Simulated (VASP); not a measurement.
# MgO (P6_3/mmc) in VASP: further runs

Runs on MgO. Level: PBE. Tasks: G0W0 quasiparticle levels.

All numbers are computed with VASP 6.6.1; they aren't measurements. Logs are shortened: lines on timing, memory, paths and dates and some standing lists are left out, and cuts for length are marked.

### 1 The cell of the first run

Symmetry: P6_3/mmc, No. 194, hexagonal system. The conventional cell has a = 2.923 Å, b = 2.923 Å, c = 5.092 Å, α = 90.00°, β = 90.00°, γ = 120.00°. Mg (site symmetry -3m) has 6 O at 2.11 Å and 2 Mg at 2.55 Å within 2.8 Å. O (site symmetry -6m2) has 6 Mg at 2.11 Å within 2.8 Å.

### 2 G0W0 quasiparticle levels, PBE

POSCAR reads:

```
MgO
1.0
    2.9230552965      0.0000000000      0.0000000000
   -1.4615276482      2.5314401434      0.0000000000
    0.0000000000      0.0000000000      5.0921016473
Mg O
2 2
Direct
    0.0000000000      0.0000000000      0.0000000000
    0.0000000000      0.0000000000      0.5000000000
    0.3333333333      0.6666666667      0.2500000000
    0.6666666667      0.3333333333      0.7500000000
```

INCAR.step1 reads:

```
SYSTEM = MgO
ALGO = Normal
EDIFF = 1E-8
ENCUT = 500
GGA = PE
ISMEAR = 0
LASPH = .TRUE.
LCHARG = .FALSE.
LREAL = .FALSE.
LWAVE = .TRUE.
NELM = 60
PREC = Accurate
SIGMA = 0.01
```

INCAR.step2 reads:

```
SYSTEM = MgO
ALGO = Exact
EDIFF = 1E-8
ENCUT = 500
GGA = PE
ISMEAR = 0
ISTART = 1
LASPH = .TRUE.
LCHARG = .FALSE.
LOPTICS = .TRUE.
LREAL = .FALSE.
LWAVE = .TRUE.
NBANDS = 38
NELM = 1
PREC = Accurate
SIGMA = 0.01
```

INCAR.step3 reads:

```
SYSTEM = MgO
ALGO = EVGW0
EDIFF = 1E-8
ENCUT = 500
ENCUTGW = 60
GGA = PE
ISMEAR = 0
ISTART = 1
LASPH = .TRUE.
LCHARG = .FALSE.
LREAL = .FALSE.
LWAVE = .FALSE.
NBANDS = 38
NBANDSGW = 16
NELMGW = 1
NOMEGA = 48
PREC = Accurate
PRECFOCK = Fast
SIGMA = 0.01
```

KPOINTS reads:

```
k-points
0
G
  6 6 2
  0 0 0
```

Potentials or basis: VASP PAW PBE potentials, release 64 (Mg_GW, O_GW).

Started as:

```sh
cat potpaw_PBE.64/Mg_GW/POTCAR potpaw_PBE.64/O_GW/POTCAR > POTCAR
cp INCAR.step1 INCAR
mpirun -np 1 vasp_std > vasp.out
cp INCAR.step2 INCAR
mpirun -np 1 vasp_std > vasp.out
cp INCAR.step3 INCAR
mpirun -np 1 vasp_std > vasp.out
```

OUTCAR:

```text
SYSTEM = MgO
   EDIFF = 1E-8
   ENCUT = 500
   ENCUTGW = 60
   GGA = PE
   ISMEAR = 0
   ISTART = 1
   LASPH = .TRUE.
   LREAL = .FALSE.
   NELMGW = 1
   PREC = Accurate
   PRECFOCK = Fast

 ion  position               nearest neighbor table
   1  0.000  0.000  0.000-   3 2.11   4 2.11   3 2.11   4 2.11   4 2.11   3 2.11
   2  0.000  0.000  0.500-   3 2.11   4 2.11   3 2.11   4 2.11   4 2.11   3 2.11
   3  0.333  0.667  0.250-   1 2.11   2 2.11   1 2.11   2 2.11   1 2.11   2 2.11
   4  0.667  0.333  0.750-   1 2.11   2 2.11   1 2.11   2 2.11   1 2.11   2 2.11

  LATTYP: Found a hexagonal cell.
 ALAT       =     2.9230552965
 C/A-ratio  =     1.7420476627

  Lattice vectors:

 A1 = (   2.9230552965,   0.0000000000,   0.0000000000)
 A2 = (  -1.4615276482,   2.5314401434,   0.0000000000)
 A3 = (   0.0000000000,   0.0000000000,   5.0921016473)

Analysis of symmetry for initial positions (statically):
=====================================================================
 Subroutine PRICEL returns:
 Original cell was already a primitive cell.

 Routine SETGRP: Setting up the symmetry group for a
 hexagonal supercell.

 Subroutine GETGRP returns: Found 24 space group operations
 (whereof 12 operations were pure point group operations)
 out of a pool of 24 trial point group operations.

The static configuration has the point symmetry D_3d.
 The point group associated with its full space group is D_6h.

Analysis of symmetry for dynamics (positions and initial velocities):
=====================================================================
 Subroutine PRICEL returns:
 Original cell was already a primitive cell.

 Routine SETGRP: Setting up the symmetry group for a
 hexagonal supercell.

 Subroutine GETGRP returns: Found 24 space group operations
 (whereof 12 operations were pure point group operations)
 out of a pool of 24 trial point group operations.

The dynamic configuration has the point symmetry D_3d.
 The point group associated with its full space group is D_6h.

 Subroutine INISYM returns: Found 24 space group operations
 (whereof 12 operations are pure point group operations),
 and found     1 'primitive' translations

----------------------------------------------------------------------------------------

                                     Primitive cell

  volume of cell :      37.6792

  direct lattice vectors                    reciprocal lattice vectors
     2.923055296  0.000000000  0.000000000     0.342107794  0.197516027  0.000000000
    -1.461527648  2.531440143  0.000000000     0.000000000  0.395032054  0.000000000
     0.000000000  0.000000000  5.092101647     0.000000000  0.000000000  0.196382568

  length of vectors
     2.923055296  2.923055296  5.092101647     0.395032054  0.395032054  0.196382568

  position of ions in fractional coordinates (direct lattice)
     0.000000000  0.000000000  0.000000000
     0.000000000  0.000000000  0.500000000
     0.333333333  0.666666667  0.250000000
     0.666666667  0.333333333  0.750000000

  ion indices of the primitive-cell ions
   primitive index   ion index
                 1           1
                 2           2
                 3           3
                 4           4

----------------------------------------------------------------------------------------

 KPOINTS: k-points

Automatic generation of k-mesh.
 Grid dimensions read from file:
 generate k-points for:    6    6    2

 Generating k-lattice:

  Cartesian coordinates                     Fractional coordinates (reciprocal lattice)
     0.057017966  0.032919338  0.000000000     0.166666667  0.000000000  0.000000000
     0.000000000  0.065838676  0.000000000     0.000000000  0.166666667  0.000000000
     0.000000000  0.000000000  0.098191284     0.000000000  0.000000000  0.500000000

  Length of vectors
     0.065838676  0.065838676  0.098191284

  Shift w.r.t. Gamma in fractional coordinates (k-lattice)
     0.000000000  0.000000000  0.000000000

 Subroutine IBZKPT returns following result:
 ===========================================

 Found     14 irreducible k-points:

 Following reciprocal coordinates:
            Coordinates               Weight
  0.000000  0.000000  0.000000      1.000000
  0.166667  0.000000  0.000000      6.000000
  0.333333  0.000000  0.000000      6.000000
  0.500000  0.000000  0.000000      3.000000
  0.166667  0.166667  0.000000      6.000000
  0.333333  0.166667  0.000000     12.000000
  0.333333  0.333333  0.000000      2.000000
  0.000000  0.000000  0.500000      1.000000
  0.166667  0.000000  0.500000      6.000000
  0.333333  0.000000  0.500000      6.000000
  0.500000  0.000000  0.500000      3.000000
  0.166667  0.166667  0.500000      6.000000
  0.333333  0.166667  0.500000     12.000000
  0.333333  0.333333  0.500000      2.000000
   k-points           NKPTS =     14   k-points in BZ     NKDIM =     72   number of bands    NBANDS=     38
   number of dos      NEDOS =    301   number of ions     NIONS =      4
   total plane-waves  NPLWV =  23040
   dimension x,y,z NGX =    24 NGY =   24 NGZ =   40
   dimension x,y,z NGXF=    48 NGYF=   48 NGZF=   80
   ions per type =               2   2
   NGX,Y,Z   is equivalent  to a cutoff of  13.65, 13.65, 13.06 a.u.
   NGXF,Y,Z  is equivalent  to a cutoff of  27.30, 27.30, 26.12 a.u.
 SYSTEM =  MgO
   PREC   = accura    normal or accurate (medium, high low for compatibility)
   ISTART =      1    job   : 0-new  1-cont  2-samecut
   ICHARG =      0    charge: 1-file 2-atom 10-const
   ISPIN  =      1    spin polarized calculation?
   LNONCOLLINEAR =      F non collinear calculations
   LSORBIT =      F    spin-orbit coupling
   LASPH  =      T    aspherical Exc in radial PAW
   ENCUT  =  500.0 eV  36.75 Ry    6.06 a.u.   5.33  5.33  9.28*2*pi/ulx,y,z
   NELM   =     60;   NELMIN=  2; NELMDL=  0     # of ELM steps
   EDIFF  = 0.1E-07   stopping-criterion for ELM
   LREAL  =      F    real-space projection
   EDIFFG = 0.1E-06   stopping-criterion for IOM
   NSW    =      0    number of steps for IOM
   IBRION =     -1    ionic relax: 0-MD 1-quasi-New 2-CG
   NFREE  =      0    steps in history (QN), initial steepest desc. (CG)
   ISIF   =      0    stress and relaxation
   ISYM   =      3    0-nonsym 1-usesym 2-fastsym
   POTIM  = 0.5000    time-step for ionic-motion
   TEBEG  =    0.0;   TEEND  =   0.0 temperature during run
   PSTRESS=    0.0 pullay stress
   NELECT =      16.0000    total number of electrons
   NUPDOWN=      -1.0000    fix difference up-down
   EMIN   =  10.00;   EMAX   =-10.00  energy-range for DOS
   EFERMI =   0.00;   METHOD = LEGACY
   ISMEAR =     0;   SIGMA  =   0.01  broadening in eV -4-tet -1-fermi 0-gaus
   EFERMI_NEDOS =   21; number of points for ismear=-14 and -15
   IALGO  =     38    algorithm
   IMIX   =      4    mixing-type and parameters
     AMIX     =   0.40;   BMIX     =  1.00
     AMIX_MAG =   1.60;   BMIX_MAG =  1.00
  volume/ion in A,a.u.               =       9.42        63.57
  Fermi-wavevector in a.u.,A,eV,Ry     =   1.230498  2.325304 20.600925  1.514125
  Thomas-Fermi vector in A             =   2.365344
   LORBIT       =      0    0 simple, 1 ext, 2 COOP (PROOUT), +10 PAW based schemes
   GGA     = PE    functional components
   LHFCALC =     T    Hartree Fock is set to
   PRECFOCK=fast      Normal, Fast or Accurate (Low or Medium for compatibility)
   ENCUT4O =  -1.0   cutoff for four orbital integrals eV
   NKREDX  =     1    reduce k-point grid by
   NKREDY  =     1    reduce k-point grid by
   NKREDZ  =     1    reduce k-point grid by
   AEXX    =    1.0000 exact exchange contribution
   HFSCREEN=    0.0000 screening length (either q_TF or 0.3 A-1)
   HFSCREENC=   0.0000 screening length for correlation (either q_TF or 0.3 A-1)
   ENCUTFOCK=  -1.0 apply spherical cutoff to Coloumb kernel
   IVDW    =     0    specifies the selected vdW correction
   LEPSILON=     F    determine dielectric tensor
   LRPA    =     F    only Hartree local field effects (RPA)
   LRPAFORCE           =     F    calculate RPA forces
   ENCUTGW             =  60.0    cutoff for response function in eV
   ENCUTGWSOFT         =  48.0    soft cutoff for Coulomb kernel in GW response function in eV
   ENCUTLF             =  -1.0    cutoff for local field effects
   NELMGW              =     1    number of iterations in solving QP/BSE equation
   NELMHF              =     1    number of iterations in the inner HF iteration
   NKREDLFX            =     1    NKREDLFY  =   1   NKREDLFZ  =   1
 non-spin polarized calculation
 Gauss-broadening in eV      SIGMA  =   0.01
  energy-cutoff  :      500.00
  volume of cell :       37.68
 maximum number of plane-waves:       991
 NGX is ok and might be reduce to    24
  NGX = 12; NGY = 12; NGZ = 20
   NGX = 11   NGY = 11   NGZ = 19
 maximum number of plane-waves:        44
 NGX is ok and might be reduce to    10

 QP shifts <psi_nk| G(iteration)W_0 |psi_nk>: iteration 1
 for sc-GW calculations column KS-energies equals QP-energies in previous step
 and V_xc(KS)=  KS-energies - (<T + V_ion + V_H > + <T+V_H+V_ion>^1  + <V_x>^1)

 k-point   1 :       0.0000    0.0000    0.0000
  band No.  KS-energies  QP-energies   sigma(KS)   V_xc(KS)     V^pw_x(r,r')   Z            occupation Imag(sigma)

      1     -14.0937     -16.6151     -21.5601     -18.1283     -29.8967       0.7347       2.0000       1.3537
      2     -12.9920     -15.4879     -22.6590     -19.3334     -30.9387       0.7505       2.0000       1.2013
      3      -1.6612      -3.2615     -16.6280     -14.5292     -21.1273       0.7625       2.0000       0.1749
      4       2.7727       1.8125     -20.4436     -19.2242     -24.9254       0.7874       2.0000       0.1124
      5       2.7727       1.8125     -20.4436     -19.2242     -24.9254       0.7874       2.0000       0.1124
      6       2.7876       1.8540     -20.6215     -19.4418     -25.0136       0.7914       2.0000       0.1093
[... 8 lines left out ...]
     15      20.5462      22.4631      -7.2204      -9.5515      -3.1828       0.8223       0.0000      -0.1527
     16      20.5462      22.4631      -7.2204      -9.5515      -3.1828       0.8223       0.0000      -0.1527

 k-point   2 :       0.1667    0.0000    0.0000
  band No.  KS-energies  QP-energies   sigma(KS)   V_xc(KS)     V^pw_x(r,r')   Z            occupation Imag(sigma)

      1     -13.8290     -16.3428     -21.7612     -18.3617     -30.0842       0.7395       2.0000       1.3250
      2     -12.8631     -15.3374     -22.7641     -19.4677     -31.0475       0.7506       2.0000       1.1894
      3      -1.2584      -2.8302     -16.8707     -14.8233     -21.3235       0.7677       2.0000       0.1642
      4       1.6993       0.5377     -19.1507     -17.6682     -23.5100       0.7835       2.0000       0.1213
      5       1.9965       0.9197     -19.3684     -17.9978     -23.6467       0.7856       2.0000       0.1156
      6       2.5789       1.5694     -20.2509     -18.9686     -24.7302       0.7872       2.0000       0.1140
[... 8 lines left out ...]
     15      20.6959      22.5118      -7.2878      -9.5037      -3.2162       0.8195       0.0000      -0.1653
     16      20.8324      22.7944      -7.9344     -10.3632      -3.6806       0.8078       0.0000      -0.1908

 k-point   3 :       0.3333    0.0000    0.0000
  band No.  KS-energies  QP-energies   sigma(KS)   V_xc(KS)     V^pw_x(r,r')   Z            occupation Imag(sigma)

      1     -13.2090     -15.6937     -22.3033     -18.9854     -30.6082       0.7489       2.0000       1.2526
      2     -12.6211     -15.0451     -22.9673     -19.7363     -31.2692       0.7502       2.0000       1.1613
      3      -0.2532      -1.6839     -17.6642     -15.8085     -22.1393       0.7710       2.0000       0.1517
      4      -0.2302      -1.6995     -17.6101     -15.7128     -21.9840       0.7744       2.0000       0.1435
      5       0.4109      -0.9673     -18.2419     -16.4625     -22.7131       0.7746       2.0000       0.1404
      6       2.2216       1.1258     -19.9394     -18.5446     -24.4236       0.7857       2.0000       0.1172
[... 194 lines left out ...]
      1     -12.6783     -15.1055     -22.8718     -19.6328     -31.1741       0.7494       2.0000       1.1737
      2     -12.6783     -15.1055     -22.8718     -19.6328     -31.1741       0.7494       2.0000       1.1737
      3      -0.7218      -2.2424     -17.3554     -15.3728     -21.8874       0.7670       2.0000       0.1602
      4      -0.7218      -2.2424     -17.3554     -15.3728     -21.8874       0.7670       2.0000       0.1602
      5       1.3113       0.0721     -18.9648     -17.3759     -23.3870       0.7799       2.0000       0.1265
      6       1.3113       0.0721     -18.9648     -17.3759     -23.3870       0.7799       2.0000       0.1265
[... 8 lines left out ...]
     15      19.5277      21.4175      -7.3636      -9.6879      -3.1622       0.8130       0.0000      -0.1624
     16      19.5277      21.4175      -7.3636      -9.6879      -3.1622       0.8130       0.0000      -0.1624

 k-point  14 :       0.3333    0.3333    0.5000
  band No.  KS-energies  QP-energies   sigma(KS)   V_xc(KS)     V^pw_x(r,r')   Z            occupation Imag(sigma)

      1     -12.5532     -14.9692     -23.0074     -19.7885     -31.3114       0.7506       2.0000       1.1551
      2     -12.5532     -14.9692     -23.0074     -19.7885     -31.3114       0.7506       2.0000       1.1551
      3      -0.2671      -1.7609     -17.5808     -15.6448     -22.0463       0.7716       2.0000       0.1495
      4      -0.2671      -1.7609     -17.5808     -15.6448     -22.0463       0.7716       2.0000       0.1495
      5       0.2832      -1.0923     -18.0620     -16.2828     -22.5667       0.7731       2.0000       0.1445
      6       0.2832      -1.0923     -18.0620     -16.2828     -22.5667       0.7731       2.0000       0.1445
[... 8 lines left out ...]
     15      19.1203      21.0004      -7.1336      -9.4339      -3.0024       0.8174       0.0000      -0.1423
     16      19.1203      21.0004      -7.1336      -9.4339      -3.0024       0.8174       0.0000      -0.1423
```

Wall time 2.5 min (1 thread of Intel Xeon 8259CL, shared host); peak memory 0.45 GiB.

Results:

```yaml
Quasiparticle_gap: 6.67 eV
Least_direct_quasiparticle_gap: 6.67 eV
Band_gap_of_the_starting_levels_on_the_mesh: 4.45 eV
Least_direct_gap_of_the_starting_levels_on_the_mesh: 4.45 eV
```

Caveat: the k points lie up to 0.62 Å⁻¹ apart; bands, screening cutoff and mesh are small and nothing is extrapolated, so the quasiparticle values aren't converged.

[end of part 1 of 2]
